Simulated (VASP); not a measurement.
# GaSb (P1) in VASP: further runs, part 2 of 2

VASP 6.6.1. Earlier steps stand in the parts before.

**4. Single point, PBE**

This run uses another cell than the first one, of 28.48 Å³/atom, 0.995 times its volume.

File INCAR:

```
SYSTEM = GaSb
  PREC = Accurate
  ENCUT = 520
  EDIFF = 1E-7
  ISMEAR = 1
  SIGMA = 0.02
  LREAL = .FALSE.
  LASPH = .TRUE.
  NELM = 80
  ALGO = Normal
  ISIF = 2
  LWAVE = .FALSE.
  LCHARG = .FALSE.
  GGA = PE
  NBANDS = 16
```

File KPOINTS:

```
Automatic mesh
0
G
  4 4 4
  0 0 0
```

File POSCAR:

```
GaSb
1.0
    0.0000000000      3.0538931458      3.0538931458
    3.0538931458      0.0000000000      3.0538931458
    3.0538931458      3.0538931458      0.0000000000
Ga Sb
1 1
Direct
    0.0005400000      0.0033200000      0.0072200000
    0.2598200000      0.2311600000      0.2470000000
```

Potentials or basis: VASP PAW PBE potentials, release 64 (Ga_d, Sb).

The run is started by

```sh
cat potpaw_PBE.64/Ga_d/POTCAR potpaw_PBE.64/Sb/POTCAR > POTCAR
mpirun -np 1 vasp_std > vasp.out
```

OUTCAR:

```text
SYSTEM = GaSb
   PREC = Accurate
   ENCUT = 520
   EDIFF = 1E-7
   ISMEAR = 1
   LREAL = .FALSE.
   LASPH = .TRUE.
   NELM = 80
   ISIF = 2
   GGA = PE

 ion  position               nearest neighbor table
   1  0.001  0.003  0.007-   2 2.56   2 2.61   2 2.68   2 2.72
   2  0.260  0.231  0.247-   1 2.56   1 2.61   1 2.68   1 2.72

  LATTYP: Found a face centered cubic cell.
 ALAT       =     6.1077862916

  Lattice vectors:

 A1 = (   0.0000000000,   3.0538931458,   3.0538931458)
 A2 = (   3.0538931458,   0.0000000000,   3.0538931458)
 A3 = (   3.0538931458,   3.0538931458,   0.0000000000)

Analysis of symmetry for initial positions (statically):
[... 5 lines left out ...]
 face centered cubic supercell.

 Subroutine GETGRP returns: Found  1 space group operations
 (whereof  1 operations were pure point group operations)
 out of a pool of 48 trial point group operations.

The static configuration has the point symmetry C_1 .

Analysis of symmetry for dynamics (positions and initial velocities):
[... 5 lines left out ...]
 face centered cubic supercell.

 Subroutine GETGRP returns: Found  1 space group operations
 (whereof  1 operations were pure point group operations)
[... 144 lines left out ...]
  ext. energy  EPLUGINS =         0.00000000
  ---------------------------------------------------
  free energy    TOTEN  =        -7.10863279 eV

  energy without entropy =       -7.10865090  energy(sigma->0) =       -7.10863883

 E-fermi :   5.0623     XC(G=0):  -9.0824

 val. band max:        5.0454807148   @ k =   0.0000   0.0000   0.0000
 cond. band min:       5.1974223988   @ k =   0.0000   0.5000   0.0000
 fundamental gap:      0.1519416841
 Fermi energy:         5.0623183590

 k-point     1 :       0.0000    0.0000    0.0000
  band No.  band energies     occupation
      1     -10.1245      2.00000
      2     -10.1159      2.00000
      3     -10.1100      2.00000
      4     -10.0658      2.00000
      5     -10.0655      2.00000
      6      -6.5568      2.00000
[... 433 lines left out ...]
      3     -10.0962      2.00000
      4     -10.0710      2.00000
      5     -10.0641      2.00000
      6      -4.5903      2.00000
[... 8 lines left out ...]
     15      14.9688      0.00000
     16      15.4382      0.00000

 [... further k-points ...]
[... 5 lines left out ...]
  --------------------------------------------------------------------------------------
  -------------------------------------------------------------------------------------
  Total        1.3153024      1.3242666      1.3228075      0.3167820      0.8038569      0.0966428
  in kB       36.9951399     37.2472737     37.2062342      8.9100373     22.6098581      2.7182437
  external PRESSURE =      37.1495492 kB  Pullay stress =       0.0000000 kB

 VOLUME and BASIS-vectors are now :
 -----------------------------------------------------------------------------
  energy-cutoff  :      520.00
  volume of cell :       56.96
      direct lattice vectors                 reciprocal lattice vectors
     0.000000000  3.053893146  3.053893146    -0.163725440  0.163725440  0.163725440
     3.053893146  0.000000000  3.053893146     0.163725440 -0.163725440  0.163725440
     3.053893146  3.053893146  0.000000000     0.163725440  0.163725440 -0.163725440

 POSITION                                       TOTAL-FORCE (eV/Angst)
 -----------------------------------------------------------------------------------
      0.03219      0.02370      0.01179        -0.769169     -0.142683     -0.315014
      1.46025      1.54777      1.49940         0.769169      0.142683      0.315014
 -----------------------------------------------------------------------------------
    total drift:                                0.000046     -0.000232      0.000151

  FREE ENERGIE OF THE ION-ELECTRON SYSTEM (eV)
  ---------------------------------------------------
  free  energy   TOTEN  =        -7.1086327858 eV

  energy  without entropy=       -7.1086509042  energy(sigma->0) =       -7.10863883
```

Run time: 40 s. Hardware: 1 thread of Intel Xeon 8259CL, shared host; peak memory 0.19 GiB.

Results:

| Item | Value |
| --- | --- |
| Free energy | -7.1086 eV |
| Pressure | 3.7 GPa |
| Largest force | 0.843 eV/Å |
| Band gap on the k mesh | 0.15 eV, indirect (least direct gap 0.21 eV) |

Forces in eV/Å, atoms in the order of the input:
```
Ga  -0.769 -0.143 -0.315
Sb   0.769  0.143  0.315
```

Levels at points of the mesh, in eV from the valence-band top:
```tsv
k point	band 6	band 7	band 8	band 9	band 10	band 11	band 12	band 13
(0.00, 0.00, 0.00)	-11.60	-0.41	-0.07	0.00	0.21	2.45	2.65	2.93
(0.50, 0.00, 0.00)	-9.93	-6.60	-1.45	-1.02	0.39	3.34	4.00	6.40
(0.00, 0.50, 0.00)	-10.06	-6.21	-1.45	-1.10	0.15	3.33	3.81	6.29
(0.00, 0.00, 0.50)	-10.01	-6.35	-1.49	-1.03	0.24	3.28	3.93	6.33
(0.50, 0.50, 0.50)	-9.86	-6.78	-1.37	-1.08	0.50	3.51	3.95	6.46
(0.50, 0.50, 0.00)	-9.13	-6.95	-2.71	-2.63	0.78	1.15	8.56	8.70
(0.00, 0.50, 0.50)	-9.14	-6.90	-2.79	-2.59	0.69	1.25	8.46	8.80
(0.50, 0.00, 0.50)	-9.12	-6.95	-2.68	-2.66	0.80	1.13	8.62	8.65
```

Caveat: the k points lie up to 0.45 Å⁻¹ apart; spin-orbit coupling is left out, which moves the levels of the heavy elements. A k mesh can miss the band edges.

**5. Single point, PBE**

This run uses another cell than the first one, of 28.77 Å³/atom, 1.005 times its volume.

File INCAR:

```
ALGO = Normal ; EDIFF = 1E-6
ENCUT = 520 ; GGA = PE
ISIF = 2 ; ISMEAR = 1
LASPH = True ; LCHARG = True
LELF = True ; LREAL = False
LVHAR = True ; LWAVE = False
NBANDS = 16 ; NELM = 80
PREC = Accurate ; SIGMA = 0.02
```

File KPOINTS:

```
k-points
0
Gamma
  4 4 4
```

File POSCAR:

```
GaSb
1.0
    0.0000000000      3.0640898596      3.0640898596
    3.0640898596      0.0000000000      3.0640898596
    3.0640898596      3.0640898596      0.0000000000
Ga Sb
1 1
Direct
    0.0005400000      0.0033200000      0.0072200000
    0.2598200000      0.2311600000      0.2470000000
```

The run is started by

```sh
cat potpaw_PBE.64/Ga_d/POTCAR potpaw_PBE.64/Sb/POTCAR > POTCAR
mpirun -np 1 vasp_std > vasp.out
```

Run time: 45 s. Hardware: 1 thread of Intel Xeon 8259CL, shared host; peak memory 0.19 GiB.

Results (log left out):

| Property | Result |
| --- | --- |
| Free energy | -7.1209 eV |
| Pressure | 3.1 GPa |
| Largest force | 0.825 eV/Å |
| Band gap on the k mesh | 0.17 eV, indirect (least direct gap 0.25 eV) |

Forces on the atoms (eV/Å):
```
Ga  -0.752 -0.139 -0.308
Sb   0.752  0.139  0.308
```

Stress tensor (GPa, compression positive):
```
3.12 0.85 0.26
0.85 3.14 2.15
0.26 2.15 3.13
```

Levels at points of the mesh, in eV from the valence-band top:
```tsv
k point	band 6	band 7	band 8	band 9	band 10	band 11	band 12	band 13
(0.00, 0.00, 0.00)	-11.49	-0.37	-0.06	0.00	0.25	2.50	2.69	2.97
(0.50, 0.00, 0.00)	-9.84	-6.51	-1.40	-0.96	0.41	3.38	4.05	6.45
(0.00, 0.50, 0.00)	-9.97	-6.12	-1.39	-1.05	0.17	3.37	3.85	6.33
(0.00, 0.00, 0.50)	-9.93	-6.26	-1.43	-0.97	0.26	3.32	3.97	6.37
(0.50, 0.50, 0.50)	-9.77	-6.69	-1.31	-1.03	0.52	3.55	3.99	6.50
(0.50, 0.50, 0.00)	-9.06	-6.86	-2.64	-2.56	0.83	1.21	8.54	8.68
(0.00, 0.50, 0.50)	-9.07	-6.81	-2.72	-2.51	0.74	1.31	8.43	8.78
(0.50, 0.00, 0.50)	-9.05	-6.87	-2.60	-2.59	0.85	1.19	8.59	8.63
```

Caveat: the k points lie up to 0.44 Å⁻¹ apart; spin-orbit coupling is left out, which moves the levels of the heavy elements.

**6. Overview**

```tsv
cell	gap on the mesh (eV)	pressure (GPa)	largest force (eV/Å)
a = 4.326 Å, angles 60.0°, 2 atoms	0.19	3.3	0.68
a = 4.319 Å, angles 60.0°, 2 atoms	0.15	3.7	0.84
a = 4.333 Å, angles 60.0°, 2 atoms	0.17	3.1	0.83
```

Alike in all rows: task single point; level PBE; potentials or basis VASP PAW PBE potentials, release 64 (Ga_d, Sb); no spin polarisation; k mesh 4 × 4 × 4; cutoff (eV) 520; smearing methfessel-paxton 0.02 eV.

Caveats: all runs use coarse meshes; spin-orbit coupling is left out, which moves the levels of the heavy elements.

Absolute energies hang on the potentials; compare differences alone.
